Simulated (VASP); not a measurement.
# In12Se11 (a cell with a defect) in VASP: settings compared, part 2 of 3

VASP 6.6.1. The steps go on from the part before.

## Step 3: Single point, PBEsol

Input file INCAR:

```
SYSTEM = In12Se11
  PREC = Accurate
  ENCUT = 400
  EDIFF = 1E-6
  ISMEAR = -1
  SIGMA = 0.01
  LREAL = .False.
  LASPH = .True.
  NELM = 120
  ALGO = Normal
  ISIF = 2
  LWAVE = .False.
  LCHARG = .False.
  GGA = PS
  NBANDS = 128
  GGA_COMPAT = .False.
```

Input file KPOINTS:

```
Automatic mesh
0
Gamma
  1 1 1
  0 0 0
```

Input file POSCAR:

```
In12Se11
1.0
   -3.9736966564      6.8826445028      0.0000000000
  -11.9210899693      0.0000000000      0.0000000000
   -1.9868483282      1.1471074171      8.1298164551
In Se
12 11
Direct
    0.4142957045      0.3077546852      0.3506003684
    0.4859541257      0.3366434946      0.0038577002
    0.4302335785      0.6391981687      0.3314161517
    0.5106833164      0.6582121224     -0.0090280805
    0.4344490765      0.9670203393      0.3399724081
    0.5275491452      0.9819166657     -0.0001128741
    0.9438994672      0.3019450913      0.3346423557
    1.0392751017      0.3467503425     -0.0107241731
    0.9283192911      0.6337148915      0.3366439736
    1.0322671788      0.6205557342     -0.0031505301
    0.9293449443      0.9748936799      0.3356914612
    1.0095912829      1.0014568021     -0.0062116873
    0.2185541854      0.1239012209      0.8428119451
    0.0726297661      0.0640590605      0.4987303240
    0.0612365600      0.3993161163      0.5177538616
    0.1907184717      0.7791986148      0.8513421126
    0.0686906186      0.7313315556      0.4908458303
    0.6941557360      0.1283159518      0.8413821904
    0.5707827445      0.0640270928      0.4990652774
    0.7116809392      0.4445115391      0.8394911926
    0.5766716710      0.3981659638      0.4887778233
    0.7220180820      0.7749869588      0.8370899490
    0.5679000598      0.7282516176      0.5001075537
```

Potentials or basis: VASP PAW PBE potentials, release 64 (In_d, Se).

Command:

```bash
$ cat potpaw_PBE.64/In_d/POTCAR potpaw_PBE.64/Se/POTCAR > POTCAR
$ mpirun -np 1 vasp_gam > vasp.out
```

OUTCAR:

```text
SYSTEM = In12Se11
   PREC = Accurate
   ENCUT = 400
   EDIFF = 1E-6
   ISMEAR = -1
   LREAL = .False.
   LASPH = .True.
   NELM = 120
   ISIF = 2
   GGA = PS

 ion  position               nearest neighbor table
   1  0.414  0.308  0.351-  15 2.62  21 2.62  19 2.64   2 2.82   7 3.81   9 3.88   3 3.98   5 4.01

   2  0.486  0.337  0.004-  20 2.66  18 2.69   1 2.82  10 3.50   8 3.52   4 3.91
   3  0.430  0.639  0.331-  23 2.64  21 2.64  17 2.64   4 2.78   9 3.94   5 3.94   1 3.98  11 3.99
                             9 4.01
   4  0.511  0.658  0.991-  16 2.62  22 2.63  20 2.68   3 2.78   2 3.91   6 3.95  10 3.95   8 3.98

   5  0.434  0.967  0.340-  23 2.63  19 2.64  14 2.64   6 2.78   3 3.94   7 3.95   9 3.95  11 3.97
                            11 3.98   1 4.01
   6  0.528  0.982  1.000-  18 2.64  13 2.64  22 2.67   5 2.78  12 3.94   4 3.95  12 4.02
   7  0.944  0.302  0.335-  14 2.63  21 2.66  15 2.69   8 2.83   1 3.81   9 3.90   5 3.95  11 3.96

   8  0.039  0.347  0.989-  13 2.75  20 2.75   7 2.83  10 3.25   2 3.52   4 3.98
   9  0.928  0.634  0.337-  17 2.64  23 2.65  15 2.66  10 2.81   1 3.88   7 3.90   3 3.94   5 3.95
                             3 4.01
  10  0.032  0.621  0.997-  22 2.67  16 2.69   9 2.81   8 3.25   2 3.50   4 3.95
  11  0.929  0.975  0.336-  14 2.64  19 2.64  17 2.66  12 2.78   7 3.96   5 3.97   5 3.98   3 3.99

  12  0.010  0.001  0.994-  18 2.65  13 2.66  16 2.72  11 2.78   6 3.94   6 4.02
  13  0.219  0.124  0.843-   6 2.64  12 2.66   8 2.75
  14  0.073  0.064  0.499-   7 2.63  11 2.64   5 2.64
  15  0.061  0.399  0.518-   1 2.62   9 2.66   7 2.69
  16  0.191  0.779  0.851-   4 2.62  10 2.69  12 2.72
  17  0.069  0.731  0.491-   9 2.64   3 2.64  11 2.66
  18  0.694  0.128  0.841-   6 2.64  12 2.65   2 2.69
  19  0.571  0.064  0.499-  11 2.64   1 2.64   5 2.64
  20  0.712  0.445  0.839-   2 2.66   4 2.68   8 2.75
  21  0.577  0.398  0.489-   1 2.62   3 2.64   7 2.66
  22  0.722  0.775  0.837-   4 2.63  10 2.67   6 2.67
  23  0.568  0.728  0.500-   5 2.63   3 2.64   9 2.65

  LATTYP: Found a triclinic cell.
 ALAT       =     7.9473933128
 B/A-ratio  =     3.5733837626
 C/A-ratio  =     1.2766236245
 COS(alpha) =     0.0253107477
 COS(beta)  =     0.5874871698
 COS(gamma) =     0.7695786914

  Lattice vectors:

 A1 = (  -3.9736966564,   6.8826445028,   0.0000000000)
 A2 = (  -3.9736966563,  22.9421483426,  16.2596329102)
[... 175 lines left out ...]
   LEPSILON=     F    determine dielectric tensor
   LRPA    =     F    only Hartree local field effects (RPA)
 non-spin polarized calculation
  energy-cutoff  :      400.00
  volume of cell :      667.04
 maximum number of plane-waves:      6055
 NGX is ok and might be reduce to    50

 number of electron     222.0000014 magnetization

 Free energy of the ion-electron system (eV)
  ---------------------------------------------------
  ext. energy  EPLUGINS =         0.00000000
  ---------------------------------------------------
  free energy    TOTEN  =       -85.43542869 eV

  energy without entropy =      -85.43542869  energy(sigma->0) =      -85.43542869

 E-fermi :   3.8949     XC(G=0):  -9.1732

 val. band max:        3.6345470158   @ k =   0.0000   0.0000   0.0000
 cond. band min:       5.0541830312   @ k =   0.0000   0.0000   0.0000
 fundamental gap:      1.4196360154
 Fermi energy:         3.8948586224

 k-point     1 :       0.0000    0.0000    0.0000
  band No.  band energies     occupation
      1     -10.7653      2.00000
      2     -10.7396      2.00000
      3     -10.6879      2.00000
      4     -10.6619      2.00000
      5     -10.6564      2.00000
      6     -10.6358      2.00000
[... 115 lines left out ...]
    122       6.3672      0.00000
    123       7.0084      0.00000
 [bands above 123 left out]

------------------------ aborting loop because EDIFF is reached ----------------------------------------

  FORCE on cell =-STRESS in cart. coord.  units (eV):
  Direction    XX          YY          ZZ          XY          YZ          ZX
  --------------------------------------------------------------------------------------
  -------------------------------------------------------------------------------------
  Total        1.1601630      4.7986267      1.1392470     -5.9681499      4.4249294      3.8783316
  in kB        2.7866188     11.5259175      2.7363801    -14.3350185     10.6283264      9.3154422
  external PRESSURE =       5.6829721 kB  Pullay stress =       0.0000000 kB

 VOLUME and BASIS-vectors are now :
 -----------------------------------------------------------------------------
  energy-cutoff  :      400.00
  volume of cell :      667.04
      direct lattice vectors                 reciprocal lattice vectors
    -3.973696656  6.882644503  0.000000000     0.000000000  0.145292990 -0.020500668
   -11.921089969  0.000000000  0.000000000    -0.083884947 -0.048430997 -0.013667112
    -1.986848328  1.147107417  8.129816455     0.000000000  0.000000000  0.123004007

 POSITION                                       TOTAL-FORCE (eV/Angst)
 -----------------------------------------------------------------------------------
     -6.01165      3.25363      2.85032         0.128192      0.220089     -0.098906
     -5.95186      3.34907      0.03136         0.010583      0.277703      0.048343
     -9.98803      3.34131      2.69435         0.179492     -0.082111      0.138472
    -11.84482      4.65160      8.05642         0.027026      0.061465      0.020677
    -13.92978      3.38014      2.76391         0.145513     -0.032561      0.049350
    -15.78846      4.77791      8.12890         0.027465      0.066802     -0.059200
[... 15 lines left out ...]
    -13.77094      5.92963      6.80539         0.138339     -0.102910     -0.002529
    -11.93185      4.48233      4.06578        -0.191371      0.135863      0.050110
 -----------------------------------------------------------------------------------
    total drift:                               -0.002117     -0.001371      0.001035

  FREE ENERGIE OF THE ION-ELECTRON SYSTEM (eV)
  ---------------------------------------------------
  free  energy   TOTEN  =       -85.4354286927 eV

  energy  without entropy=      -85.4354286927  energy(sigma->0) =      -85.43542869
```

Run time: 3.6 min. Hardware: 1 thread of Intel Xeon 8481C, shared host; peak memory 0.5 GiB.

Results:

* Free energy: -85.4354 eV
* Pressure: 0.6 GPa
* Largest force: 0.467 eV/Å

Forces on the atoms (eV/Å):
```
In   0.128  0.220 -0.099
In   0.011  0.278  0.048
In   0.179 -0.082  0.138
In   0.027  0.061  0.021
In   0.146 -0.033  0.049
In   0.027  0.067 -0.059
In   0.307 -0.229  0.010
In   0.433 -0.164  0.060
In   0.039 -0.069 -0.039
In  -0.306 -0.006 -0.010
In   0.179 -0.103  0.024
In   0.149 -0.012  0.005
Se  -0.071 -0.079 -0.104
Se  -0.283  0.087 -0.059
Se  -0.015 -0.016 -0.212
Se   0.075 -0.025  0.127
Se  -0.239  0.140  0.017
Se  -0.004 -0.079 -0.013
Se  -0.295  0.021  0.070
Se  -0.188 -0.127  0.101
Se  -0.248  0.118 -0.124
Se   0.138 -0.103 -0.003
Se  -0.191  0.136  0.050
```

Levels at points of the mesh, in eV from the Fermi level:
```
           k point  band 107  band 108  band 109  band 110  band 111  band 112  band 113  band 114  band 115  band 116
(0.00, 0.00, 0.00)     -1.01     -0.95     -0.78     -0.72     -0.26      1.16      1.43      1.57      1.66      1.86
```

Caveat: the k points lie up to 0.83 Å⁻¹ apart, too coarse for converged energies, forces and pressures; the PAW data sets were made with another functional, which shifts forces and pressure a little; spin-orbit coupling is left out, which moves the levels of the heavy elements.

[end of part 2 of 3]
